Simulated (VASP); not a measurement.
Set up this calculation in VASP 6.6.1, as the native input.

| Quantity | Value |
| --- | --- |
| Task | single point |
| Functional | r2SCAN |
| Potentials or basis | VASP PAW PBE potentials, release 64 (Ga_d, As) |
| Cutoff | 550 eV |
| k mesh | 8 × 8 × 8 |
| Occupations | gaussian, width 0.01 eV |
| Spin | no spin polarisation |
| Dipole correction | no |
| Further INCAR settings | ALGO = Normal; EDIFF = 1e-06; NBANDS = 16 |

GaAs:

```xyz
2
Lattice="0.0000 2.8325 2.8325 2.8325 0.0000 2.8325 2.8325 2.8325 0.0000" Properties=species:S:1:pos:R:3 pbc="T T T"
Ga    0.0000    0.0000    0.0000
As    4.2487    4.2487    4.2487
```

These files were run (other wordings do the same):

POSCAR

```
GaAs
1.0
    0.0000000000      2.8324871021      2.8324871021
    2.8324871021      0.0000000000      2.8324871021
    2.8324871021      2.8324871021      0.0000000000
Ga As
1 1
Direct
    0.0000000000      0.0000000000      0.0000000000
    0.7500000000      0.7500000000      0.7500000000
```

INCAR.step1

```
ALGO = Normal ; EDIFF = 1E-5
ENCUT = 550 ; GGA = PE
GGA_COMPAT = False ; ISMEAR = 0
LASPH = True ; LCHARG = False
LREAL = False ; LWAVE = True
NBANDS = 16 ; NELM = 120
PREC = Accurate ; SIGMA = 0.01
```

INCAR.step2

```
ALGO = Normal ; EDIFF = 1E-6
ENCUT = 550 ; GGA_COMPAT = False
ISIF = 2 ; ISMEAR = 0
ISTART = 1 ; LASPH = True
LCHARG = False ; LMIXTAU = True
LREAL = False ; LWAVE = False
METAGGA = R2SCAN ; NBANDS = 16
NELM = 120 ; PREC = Accurate
SIGMA = 0.01
```

KPOINTS

```
k-points
0
Gamma
  8 8 8
```

Potentials or basis: VASP PAW PBE potentials, release 64 (Ga_d, As).

Launch:

```console
$ cat potpaw_PBE.64/Ga_d/POTCAR potpaw_PBE.64/As/POTCAR > POTCAR
$ cp INCAR.step1 INCAR
$ mpirun -np 1 vasp_std > vasp.out
$ cp INCAR.step2 INCAR
$ mpirun -np 1 vasp_std > vasp.out
```

It gave:

```json
{
  "Pressure": "0.2 GPa",
  "Band gap on the k mesh": "0.95 eV"
}
```

Caveat: the PAW data sets were made with another functional, which shifts forces and pressure a little.

Run time: 55 s on 1 thread of Intel Xeon 8481C, with other jobs on the host, peak memory 0.19 GiB.
